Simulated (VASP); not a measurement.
# BC7 (Amm2) in VASP: single point with PBE

Aim: the single point of BC7 with PBE.

Everything below comes from runs of VASP 6.6.1. Logs are shortened: lines on timing, memory, paths and dates and some standing lists are left out, and cuts for length are marked.

## 1. The cell of the first run

Symmetry: Amm2, No. 38, orthorhombic system. Conventional cell: a = 4.910 Å, b = 3.955 Å, c = 6.489 Å, α = 90.00°, β = 90.00°, γ = 90.00°. B (site symmetry mm2) has 4 C at 1.75 Å within 2.3 Å. Within 1.9 Å of C (site symmetry m) lie 4 C at 1.45 to 1.51 Å. C (site symmetry 1) has 3 C at 1.43 to 1.95 Å and 1 B at 1.75 Å within 2.0 Å. C (site symmetry mm2) has 6 C at 1.51 to 1.95 Å within 2.0 Å.

The cell was generated, and may not be a known phase.

## 2. Single point, PBE

The input, INCAR:

```
ALGO = Normal
EDIFF = 1E-6
ENCUT = 600
GGA = PE
GGA_COMPAT = False
ISIF = 2
ISMEAR = 0
LASPH = True
LCHARG = False
LREAL = False
LWAVE = False
NBANDS = 26
NELM = 120
PREC = Accurate
SIGMA = 0.2
```

The input, KPOINTS:

```
k-points
0
Gamma
  3 5 5
```

The input, POSCAR:

```
BC7
1.0
    4.9102211015      0.0000000000      0.0000000000
    0.0000000000      1.9774098716      3.2443916576
    0.0000000000     -1.9774098716      3.2443916576
B C
1 7
Direct
    0.0000000000      0.5709437728      0.5709437728
    0.5000000000      0.6350064053      0.2695152602
    0.5000000000      0.2695152602      0.6350064053
    0.2451517394      0.2251511749      0.8645771008
    0.7548482606      0.8645771008      0.2251511749
    0.2451517394      0.8645771008      0.2251511749
    0.7548482606      0.2251511749      0.8645771008
    0.5000000000      0.2472426402      0.2472426402
```

Potentials or basis: VASP PAW PBE potentials, release 64 (B, C).

Run with:

```
cat potpaw_PBE.64/B/POTCAR potpaw_PBE.64/C/POTCAR > POTCAR
mpirun -np 1 vasp_std > vasp.out
```

OUTCAR:

```text
EDIFF = 1E-6
   ENCUT = 600
   GGA = PE
   ISIF = 2
   ISMEAR = 0
   LASPH = True
   LREAL = False
   NELM = 120
   PREC = Accurate

 ion  position               nearest neighbor table
   1  0.000  0.571  0.571-   4 1.75   5 1.75   6 1.75   7 1.75
   2  0.500  0.635  0.270-   3 1.45   5 1.49   6 1.49   8 1.51
   3  0.500  0.270  0.635-   2 1.45   4 1.49   7 1.49   8 1.51
   4  0.245  0.225  0.865-   6 1.43   3 1.49   1 1.75   8 1.95
   5  0.755  0.865  0.225-   7 1.43   2 1.49   1 1.75   8 1.95
   6  0.245  0.865  0.225-   4 1.43   2 1.49   1 1.75   8 1.95
   7  0.755  0.225  0.865-   5 1.43   3 1.49   1 1.75   8 1.95
   8  0.500  0.247  0.247-   2 1.51   3 1.51   4 1.95   5 1.95   6 1.95   7 1.95

  LATTYP: Found a base centered orthorhombic cell.
 ALAT       =     3.9548197432
 B/A-ratio  =     1.6407279564
 C/A-ratio  =     1.2415789898

  Lattice vectors:

 A1 = (   0.0000000000,   1.9774098716,  -3.2443916576)
 A2 = (   0.0000000000,   1.9774098716,   3.2443916576)
 A3 = (   4.9102211015,   0.0000000000,   0.0000000000)

Analysis of symmetry for initial positions (statically):
=====================================================================
 Subroutine PRICEL returns:
 Original cell was already a primitive cell.

 Routine SETGRP: Setting up the symmetry group for a
 base centered orthorhombic supercell.

 Subroutine GETGRP returns: Found  4 space group operations
 (whereof  4 operations were pure point group operations)
 out of a pool of  8 trial point group operations.

The static configuration has the point symmetry C_2v.

Analysis of symmetry for dynamics (positions and initial velocities):
=====================================================================
 Subroutine PRICEL returns:
 Original cell was already a primitive cell.

 Routine SETGRP: Setting up the symmetry group for a
 base centered orthorhombic supercell.

 Subroutine GETGRP returns: Found  4 space group operations
 (whereof  4 operations were pure point group operations)
 out of a pool of  8 trial point group operations.

The dynamic configuration has the point symmetry C_2v.

 Subroutine INISYM returns: Found  4 space group operations
 (whereof  4 operations are pure point group operations),
 and found     1 'primitive' translations

----------------------------------------------------------------------------------------

                                     Primitive cell

  volume of cell :      63.0030

  direct lattice vectors                    reciprocal lattice vectors
     4.910221102  0.000000000  0.000000000     0.203656817  0.000000000  0.000000000
     0.000000000  1.977409872  3.244391658     0.000000000  0.252856025  0.154112096
     0.000000000 -1.977409872  3.244391658     0.000000000 -0.252856025  0.154112096

  length of vectors
     4.910221102  3.799503524  3.799503524     0.203656817  0.296119415  0.296119415

  position of ions in fractional coordinates (direct lattice)
     0.000000000  0.570943773  0.570943773
     0.500000000  0.635006405  0.269515260
     0.500000000  0.269515260  0.635006405
     0.245151739  0.225151175  0.864577101
     0.754848261  0.864577101  0.225151175
     0.245151739  0.864577101  0.225151175
     0.754848261  0.225151175  0.864577101
     0.500000000  0.247242640  0.247242640

  ion indices of the primitive-cell ions
   primitive index   ion index
                 1           1
                 2           2
                 3           3
                 4           4
                 5           5
                 6           6
                 7           7
                 8           8

----------------------------------------------------------------------------------------

 KPOINTS: k-points

Automatic generation of k-mesh.
 Grid dimensions read from file:
 generate k-points for:    3    5    5

 Generating k-lattice:

  Cartesian coordinates                     Fractional coordinates (reciprocal lattice)
     0.067885606  0.000000000  0.000000000     0.333333333  0.000000000  0.000000000
     0.000000000  0.050571205  0.030822419     0.000000000  0.200000000  0.000000000
     0.000000000 -0.050571205  0.030822419     0.000000000  0.000000000  0.200000000

  Length of vectors
     0.067885606  0.059223883  0.059223883

  Shift w.r.t. Gamma in fractional coordinates (k-lattice)
     0.000000000  0.000000000  0.000000000

 Subroutine IBZKPT returns following result:
 ===========================================

 Found     18 irreducible k-points:

 Following reciprocal coordinates:
            Coordinates               Weight
  0.000000  0.000000  0.000000      1.000000
  0.333333  0.000000  0.000000      2.000000
  0.000000  0.200000 -0.000000      4.000000
  0.333333  0.200000 -0.000000      8.000000
  0.000000  0.400000  0.000000      4.000000
  0.333333  0.400000  0.000000      8.000000
[... 10 lines left out ...]
  0.000000 -0.400000  0.400000      2.000000
  0.333333 -0.400000  0.400000      4.000000
   k-points           NKPTS =     18   k-points in BZ     NKDIM =     18   number of bands    NBANDS=     26
   number of dos      NEDOS =    301   number of ions     NIONS =      8
   total plane-waves  NPLWV =  36000
   dimension x,y,z NGX =    40 NGY =   30 NGZ =   30
   dimension x,y,z NGXF=    80 NGYF=   60 NGZF=   60
   ions per type =               1   7
   NGX,Y,Z   is equivalent  to a cutoff of  13.54, 13.13, 13.13 a.u.
   NGXF,Y,Z  is equivalent  to a cutoff of  27.09, 26.25, 26.25 a.u.
 SYSTEM =  unknown system
   PREC   = accura    normal or accurate (medium, high low for compatibility)
   ISTART =      0    job   : 0-new  1-cont  2-samecut
   ICHARG =      2    charge: 1-file 2-atom 10-const
   ISPIN  =      1    spin polarized calculation?
   LNONCOLLINEAR =      F non collinear calculations
   LSORBIT =      F    spin-orbit coupling
   LASPH  =      T    aspherical Exc in radial PAW
   ENCUT  =  600.0 eV  44.10 Ry    6.64 a.u.   9.81  7.59  7.59*2*pi/ulx,y,z
   NELM   =    120;   NELMIN=  2; NELMDL= -5     # of ELM steps
   EDIFF  = 0.1E-05   stopping-criterion for ELM
   LREAL  =      F    real-space projection
   EDIFFG = 0.1E-04   stopping-criterion for IOM
   NSW    =      0    number of steps for IOM
   IBRION =     -1    ionic relax: 0-MD 1-quasi-New 2-CG
   NFREE  =      0    steps in history (QN), initial steepest desc. (CG)
   ISIF   =      2    stress and relaxation
   ISYM   =      2    0-nonsym 1-usesym 2-fastsym
   POTIM  = 0.5000    time-step for ionic-motion
   TEBEG  =    0.0;   TEEND  =   0.0 temperature during run
   PSTRESS=    0.0 pullay stress
   NELECT =      31.0000    total number of electrons
   NUPDOWN=      -1.0000    fix difference up-down
   EMIN   =  10.00;   EMAX   =-10.00  energy-range for DOS
   EFERMI =   0.00;   METHOD = LEGACY
   ISMEAR =     0;   SIGMA  =   0.20  broadening in eV -4-tet -1-fermi 0-gaus
   EFERMI_NEDOS =   21; number of points for ismear=-14 and -15
   IALGO  =     38    algorithm
   IMIX   =      4    mixing-type and parameters
     AMIX     =   0.40;   BMIX     =  1.00
     AMIX_MAG =   1.60;   BMIX_MAG =  1.00
  volume/ion in A,a.u.               =       7.88        53.15
  Fermi-wavevector in a.u.,A,eV,Ry     =   1.292434  2.442346 22.726978  1.670386
  Thomas-Fermi vector in A             =   2.424142
   LORBIT       =      0    0 simple, 1 ext, 2 COOP (PROOUT), +10 PAW based schemes
   GGA     = PE    functional components
   LHFCALC =     F    Hartree Fock is set to
   AEXX    =    0.0000 exact exchange contribution
   IVDW    =     0    specifies the selected vdW correction
   LEPSILON=     F    determine dielectric tensor
   LRPA    =     F    only Hartree local field effects (RPA)
 non-spin polarized calculation
 Gauss-broadening in eV      SIGMA  =   0.20
  energy-cutoff  :      600.00
  volume of cell :       63.00
 maximum number of plane-waves:      2120
 NGX is ok and might be reduce to    40

 number of electron      31.0000000 magnetization

 Free energy of the ion-electron system (eV)
  ---------------------------------------------------
  ext. energy  EPLUGINS =         0.00000000
  ---------------------------------------------------
  free energy    TOTEN  =       -60.09431784 eV

  energy without entropy =      -60.05883118  energy(sigma->0) =      -60.07657451

 E-fermi :   6.1346     XC(G=0): -11.2518

 val. band max:        6.1338880885   @ k =   0.0000   0.4000   0.2000
 cond. band min:       6.1364673138   @ k =   0.3333   0.4000   0.2000
 fundamental gap:      0.0025792253
 Fermi energy:         6.1345640336

 k-point     1 :       0.0000    0.0000    0.0000
  band No.  band energies     occupation
      1     -14.9539      2.00000
      2      -9.4288      2.00000
      3      -9.3827      2.00000
      4      -6.1746      2.00000
      5      -5.2772      2.00000
      6      -4.1147      2.00000
[... 18 lines left out ...]
     25      14.3320      0.00000
     26      15.8032      0.00000

 k-point     2 :       0.3333    0.0000    0.0000
  band No.  band energies     occupation
      1     -14.8551      2.00000
      2     -10.3548      2.00000
      3      -9.0238      2.00000
      4      -6.0360      2.00000
      5      -4.0452      2.00000
      6      -3.5210      2.00000
[... 18 lines left out ...]
     25      15.3858      0.00000
     26      16.2705      0.00000

 k-point     3 :       0.0000    0.2000   -0.0000
  band No.  band energies     occupation
      1     -14.6386      2.00000
      2     -10.2414      2.00000
      3      -9.1506      2.00000
      4      -6.5552      2.00000
      5      -4.8930      2.00000
      6      -4.0446      2.00000
[... 398 lines left out ...]
 k-point    17 :       0.0000   -0.4000    0.4000
  band No.  band energies     occupation
      1     -13.5318      2.00000
      2     -11.8655      2.00000
      3      -8.5747      2.00000
      4      -7.4695      2.00000
      5      -4.9986      2.00000
      6      -4.6839      2.00000
[... 18 lines left out ...]
     25      15.8556      0.00000
     26      16.5307      0.00000

 k-point    18 :       0.3333   -0.4000    0.4000
  band No.  band energies     occupation
      1     -13.4475      2.00000
      2     -11.7302      2.00000
      3      -9.4406      2.00000
      4      -7.3073      2.00000
      5      -5.3957      2.00000
      6      -3.4852      2.00000
[... 18 lines left out ...]
     25      16.6331      0.00000
     26      17.0214      0.00000

------------------------ aborting loop because EDIFF is reached ----------------------------------------

  FORCE on cell =-STRESS in cart. coord.  units (eV):
  Direction    XX          YY          ZZ          XY          YZ          ZX
  --------------------------------------------------------------------------------------
  -------------------------------------------------------------------------------------
  Total       -0.1328259      0.0381623     -0.0653453      0.0000000      0.0000000      0.0000000
  in kB       -3.3777884      0.9704737     -1.6617431      0.0000000      0.0000000      0.0000000
  external PRESSURE =      -1.3563526 kB  Pullay stress =       0.0000000 kB

 VOLUME and BASIS-vectors are now :
 -----------------------------------------------------------------------------
  energy-cutoff  :      600.00
  volume of cell :       63.00
      direct lattice vectors                 reciprocal lattice vectors
     4.910221102  0.000000000  0.000000000     0.203656817  0.000000000  0.000000000
     0.000000000  1.977409872  3.244391658     0.000000000  0.252856025  0.154112096
     0.000000000 -1.977409872  3.244391658     0.000000000 -0.252856025  0.154112096

 POSITION                                       TOTAL-FORCE (eV/Angst)
 -----------------------------------------------------------------------------------
      0.00000      0.00000      3.70473         0.000000     -0.000000     -0.001731
      2.45511      0.72273      2.93462         0.000000      0.085249     -0.006563
      2.45511     -0.72273      2.93462         0.000000     -0.085249     -0.006563
      1.20375     -1.26441      3.53551        -0.044738      0.040574      0.006351
      3.70647      1.26441      3.53551         0.044738     -0.040574      0.006351
      1.20375      1.26441      3.53551        -0.044738     -0.040574      0.006351
      3.70647     -1.26441      3.53551         0.044738      0.040574      0.006351
      2.45511      0.00000      1.60430         0.000000     -0.000000     -0.010547
 -----------------------------------------------------------------------------------
    total drift:                               -0.000000     -0.000000     -0.000049

  FREE ENERGIE OF THE ION-ELECTRON SYSTEM (eV)
  ---------------------------------------------------
  free  energy   TOTEN  =       -60.0943178431 eV

  energy  without entropy=      -60.0588311793  energy(sigma->0) =      -60.07657451
```

Run time: 30 s. Hardware: 1 thread of Intel Xeon 8481C, shared host; peak memory 0.18 GiB.

Results:

- Free energy: -60.0943 eV
- Pressure: -0.1 GPa
- Largest force: 0.086 eV/Å
- Band gap on the k mesh: zero (an odd number of electrons rules out a gap without spin polarisation)

Forces in eV/Å, atoms in the order of the input:
```
B    0.000  0.000 -0.002
C    0.000  0.085 -0.007
C    0.000 -0.085 -0.007
C   -0.045  0.041  0.006
C    0.045 -0.041  0.006
C   -0.045 -0.041  0.006
C    0.045  0.041  0.006
C    0.000  0.000 -0.011
```

Stress tensor (GPa, compression positive):
```
-0.34  0.00  0.00
 0.00  0.10  0.00
 0.00  0.00 -0.17
```

Caveat: the k points lie up to 0.43 Å⁻¹ apart, too coarse for converged energies and pressures of a metal; an odd number of electrons without spin polarisation forces a metal; a magnetic or distorted state may lie lower.
